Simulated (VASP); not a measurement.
# ZnO (Immm) in VASP: single point with LDA

Aim: the single point of ZnO with LDA.

Everything below comes from runs of VASP 6.6.1. Logs are shortened: lines on timing, memory, paths and dates and some standing lists are left out, and cuts for length are marked.

### 1 The cell of the first run

Symmetry: Immm, No. 71, orthorhombic system. The conventional cell has a = 3.034 Å, b = 3.103 Å, c = 4.339 Å, α = 90.00°, β = 90.00°, γ = 90.00°. Within 2.9 Å of Zn (site symmetry mmm) lie 6 O at 2.17 Å. Within 2.9 Å of O (site symmetry mmm) lie 6 Zn at 2.17 Å.

### 2 Single point, LDA (strain +0.0225 x Voigt [0, 0, 0, 0, 1, 0])

The input, INCAR:

```
ALGO = Normal
EDIFF = 1E-6
ENCUT = 1340
GGA = CA
GGA_COMPAT = F
ISIF = 2
ISMEAR = 0
LASPH = T
LCHARG = F
LREAL = F
LWAVE = F
NBANDS = 16
NELM = 120
PREC = Accurate
SIGMA = 0.05
```

The input, KPOINTS:

```
k-points
0
Gamma
  12 12 12
```

The input, POSCAR:

```
ZnO
1.0
    0.0244062225      2.1694420000      2.1694420000
    2.1938482225      0.0000000000      2.1938482225
    2.1694420000      2.1694420000      0.0244062225
Zn O
1 1
Direct
    0.0000000000      0.0000000000      0.0000000000
    0.5000000000      0.5000000000      0.5000000000
```

Potentials or basis: VASP PAW LDA potentials, release 64 (Zn, O_h).

Started as:

```bash
> cat potpaw_LDA.64/Zn/POTCAR potpaw_LDA.64/O_h/POTCAR > POTCAR
> mpirun -np 1 vasp_std > vasp.out
```

OUTCAR:

```text
EDIFF = 1E-6
   ENCUT = 1340
   GGA = CA
   ISIF = 2
   ISMEAR = 0
   LASPH = T
   LREAL = F
   NELM = 120
   PREC = Accurate

 ion  position               nearest neighbor table
   1  0.000  0.000  0.000-   2 2.17   2 2.17   2 2.17   2 2.17   2 2.17   2 2.17
   2  0.500  0.500  0.500-   1 2.17   1 2.17   1 2.17   1 2.17   1 2.17   1 2.17

  LATTYP: Found a body centered orthorhombic cell.
 ALAT       =     3.0335386883
 B/A-ratio  =     1.0227560051
 C/A-ratio  =     1.4303044879

  Lattice vectors:

 A1 = (   0.0244062225,  -2.1694420000,   2.1694420000)
 A2 = (  -0.0244062225,  -2.1694420000,  -2.1694420000)
 A3 = (   2.1694420000,   2.1694420000,   0.0244062225)

Analysis of symmetry for initial positions (statically):
=====================================================================
 Subroutine PRICEL returns:
 Original cell was already a primitive cell.

 Routine SETGRP: Setting up the symmetry group for a
 body centered orthorhombic supercell.

 Subroutine GETGRP returns: Found  8 space group operations
 (whereof  8 operations were pure point group operations)
 out of a pool of  8 trial point group operations.

The static configuration has the point symmetry D_2h.

Analysis of symmetry for dynamics (positions and initial velocities):
=====================================================================
 Subroutine PRICEL returns:
 Original cell was already a primitive cell.

 Routine SETGRP: Setting up the symmetry group for a
 body centered orthorhombic supercell.

 Subroutine GETGRP returns: Found  8 space group operations
 (whereof  8 operations were pure point group operations)
 out of a pool of  8 trial point group operations.

The dynamic configuration has the point symmetry D_2h.

 Subroutine INISYM returns: Found  8 space group operations
 (whereof  8 operations are pure point group operations),
 and found     1 'primitive' translations

----------------------------------------------------------------------------------------

                                     Primitive cell

  volume of cell :      20.4183

  direct lattice vectors                    reciprocal lattice vectors
     0.024406223  2.169442000  2.169442000    -0.233096345  0.230474011  0.233096345
     2.193848222  0.000000000  2.193848222     0.227910024 -0.230474011  0.227910024
     2.169442000  2.169442000  0.024406223     0.233096345  0.230474011 -0.233096345
[... 77 lines left out ...]
   ICHARG =      2    charge: 1-file 2-atom 10-const
   ISPIN  =      1    spin polarized calculation?
   LNONCOLLINEAR =      F non collinear calculations
   LSORBIT =      F    spin-orbit coupling
   LASPH  =      T    aspherical Exc in radial PAW
   ENCUT  = 1340.0 eV  98.49 Ry    9.92 a.u.   9.16  9.26  9.16*2*pi/ulx,y,z
   NELM   =    120;   NELMIN=  2; NELMDL= -5     # of ELM steps
   EDIFF  = 0.1E-05   stopping-criterion for ELM
   LREAL  =      F    real-space projection
   EDIFFG = 0.1E-04   stopping-criterion for IOM
   NSW    =      0    number of steps for IOM
   IBRION =     -1    ionic relax: 0-MD 1-quasi-New 2-CG
   NFREE  =      0    steps in history (QN), initial steepest desc. (CG)
   ISIF   =      2    stress and relaxation
   ISYM   =      2    0-nonsym 1-usesym 2-fastsym
   POTIM  = 0.5000    time-step for ionic-motion
   TEBEG  =    0.0;   TEEND  =   0.0 temperature during run
   PSTRESS=    0.0 pullay stress
   NELECT =      18.0000    total number of electrons
   NUPDOWN=      -1.0000    fix difference up-down
   EMIN   =  10.00;   EMAX   =-10.00  energy-range for DOS
   EFERMI =   0.00;   METHOD = LEGACY
   ISMEAR =     0;   SIGMA  =   0.05  broadening in eV -4-tet -1-fermi 0-gaus
   EFERMI_NEDOS =   21; number of points for ismear=-14 and -15
   IALGO  =     38    algorithm
   IMIX   =      4    mixing-type and parameters
     AMIX     =   0.40;   BMIX     =  1.00
     AMIX_MAG =   1.60;   BMIX_MAG =  1.00
  volume/ion in A,a.u.               =      10.21        68.89
  Fermi-wavevector in a.u.,A,eV,Ry     =   1.569734  2.966366 33.525619  2.464063
  Thomas-Fermi vector in A             =   2.671572
   LORBIT       =      0    0 simple, 1 ext, 2 COOP (PROOUT), +10 PAW based schemes
   GGA     = CA    functional components
   LHFCALC =     F    Hartree Fock is set to
   AEXX    =    0.0000 exact exchange contribution
   IVDW    =     0    specifies the selected vdW correction
   LEPSILON=     F    determine dielectric tensor
   LRPA    =     F    only Hartree local field effects (RPA)
 non-spin polarized calculation
 Gauss-broadening in eV      SIGMA  =   0.05
  energy-cutoff  :     1340.00
  volume of cell :       20.42
 maximum number of plane-waves:      2295
 NGX is ok and might be reduce to    40

 number of electron      18.0000001 magnetization

 Free energy of the ion-electron system (eV)
  ---------------------------------------------------
  ext. energy  EPLUGINS =         0.00000000
  ---------------------------------------------------
  free energy    TOTEN  =       -10.29575004 eV

  energy without entropy =      -10.29575004  energy(sigma->0) =      -10.29575004

 E-fermi :   2.6399     XC(G=0): -12.5685

 val. band max:        2.4341124252   @ k =   0.0000   0.5000   0.0000
 cond. band min:       3.0983963106   @ k =   0.0000   0.0000   0.0000
 fundamental gap:      0.6642838854
 Fermi energy:         2.6398907646

 k-point     1 :       0.0000    0.0000    0.0000
  band No.  band energies     occupation
      1     -15.5446      2.00000
      2      -2.4966      2.00000
      3      -2.4879      2.00000
      4      -2.4686      2.00000
      5      -2.2839      2.00000
      6      -2.2817      2.00000
[... 433 lines left out ...]
      3      -2.8979      2.00000
      4      -2.7038      2.00000
      5      -2.3412      2.00000
      6      -2.1321      2.00000
[... 8 lines left out ...]
     15      25.2708      0.00000
     16      26.5478      0.00000

 [... further k-points ...]
[... 5 lines left out ...]
  --------------------------------------------------------------------------------------
  -------------------------------------------------------------------------------------
  Total       -1.8037526     -1.8099866     -1.8037526     -0.0000000     -0.0000000     -0.2500025
  in kB     -141.5364839   -142.0256488   -141.5364839     -0.0000000     -0.0000000    -19.6171400
  external PRESSURE =    -141.6995389 kB  Pullay stress =       0.0000000 kB

 VOLUME and BASIS-vectors are now :
 -----------------------------------------------------------------------------
  energy-cutoff  :     1340.00
  volume of cell :       20.42
      direct lattice vectors                 reciprocal lattice vectors
     0.024406223  2.169442000  2.169442000    -0.233096345  0.230474011  0.233096345
     2.193848222  0.000000000  2.193848222     0.227910024 -0.230474011  0.227910024
     2.169442000  2.169442000  0.024406223     0.233096345  0.230474011 -0.233096345

 POSITION                                       TOTAL-FORCE (eV/Angst)
 -----------------------------------------------------------------------------------
      0.00000      0.00000      0.00000        -0.000000      0.000000      0.000000
      2.19385      2.16944      2.19385         0.000000      0.000000     -0.000000
 -----------------------------------------------------------------------------------
    total drift:                                0.000000     -0.000000     -0.000000

  FREE ENERGIE OF THE ION-ELECTRON SYSTEM (eV)
  ---------------------------------------------------
  free  energy   TOTEN  =       -10.2957500383 eV

  energy  without entropy=      -10.2957500383  energy(sigma->0) =      -10.29575004
```

OSZICAR:

```text
N       E                     dE             d eps       ncg     rms          rms(c)
DAV:   1     0.160999391473E+03    0.16100E+03   -0.16690E+04  9184   0.321E+03
DAV:   2     0.322141545767E+01   -0.15778E+03   -0.14136E+03 10280   0.493E+02
DAV:   3    -0.115092182764E+02   -0.14731E+02   -0.14449E+02 10000   0.119E+02
DAV:   4    -0.116986112614E+02   -0.18939E+00   -0.18920E+00 11064   0.140E+01
DAV:   5    -0.116992491189E+02   -0.63786E-03   -0.63785E-03 10464   0.879E-01    0.879E+00
DAV:   6    -0.103605020611E+02    0.13387E+01   -0.27100E+00 14400   0.515E+01    0.607E+00
DAV:   7    -0.103213710579E+02    0.39131E-01   -0.41232E-01 10832   0.116E+01    0.332E+00
DAV:   8    -0.102982919772E+02    0.23079E-01   -0.11102E-01  9624   0.336E+00    0.513E-01
DAV:   9    -0.102957856784E+02    0.25063E-02   -0.53477E-03 14760   0.108E+00    0.133E-01
DAV:  10    -0.102957566244E+02    0.29054E-04   -0.10401E-03  9416   0.282E-01    0.661E-02
DAV:  11    -0.102957500964E+02    0.65281E-05   -0.27839E-05 11352   0.578E-02    0.443E-03
DAV:  12    -0.102957500383E+02    0.58053E-07   -0.10870E-06  6440   0.113E-02
   1 F= -.10295750E+02 E0= -.10295750E+02  d E =-.158036E-11
```

Run time: 4.2 min. Hardware: 1 thread of Intel Xeon Platinum 8259CL at 2.50GHz (Skylake/Cascade Lake), shared host; peak memory 0.49 GiB.

Results:

```
Free energy            : -10.2958 eV
Pressure               : -14.2 GPa
Band gap on the k mesh : 0.66 eV (least direct gap 1.81 eV)
```

Stress tensor (GPa, compression positive):
```
-14.15   0.00  -1.96
  0.00 -14.20   0.00
 -1.96   0.00 -14.15
```

Levels at points of the mesh, in eV from the valence-band top:
| k point | band 7 | band 8 | band 9 | band 10 | band 11 | band 12 |
| --- | --- | --- | --- | --- | --- | --- |
| (0.00, 0.00, 0.00) | -1.32 | -1.24 | -1.15 | 0.66 | 17.27 | 17.59 |
| (0.50, 0.00, 0.00) | -3.65 | -0.04 | -0.03 | 5.17 | 8.66 | 12.10 |
| (0.00, 0.50, 0.00) | -3.71 | -0.02 | 0.00 | 5.33 | 8.48 | 12.41 |
| (0.50, 0.50, 0.00) | -4.12 | -2.62 | -2.62 | 3.82 | 10.25 | 11.06 |
| (0.50, 0.00, 0.50) | -4.12 | -2.76 | -2.48 | 3.80 | 10.26 | 11.08 |

Caveat: the cell differs from its parent crystal (strain +0.0225 x Voigt [0, 0, 0, 0, 1, 0]); the cell stands under tension; semilocal functionals underestimate gaps, and a narrow one can read as zero. A k mesh can miss the band edges.
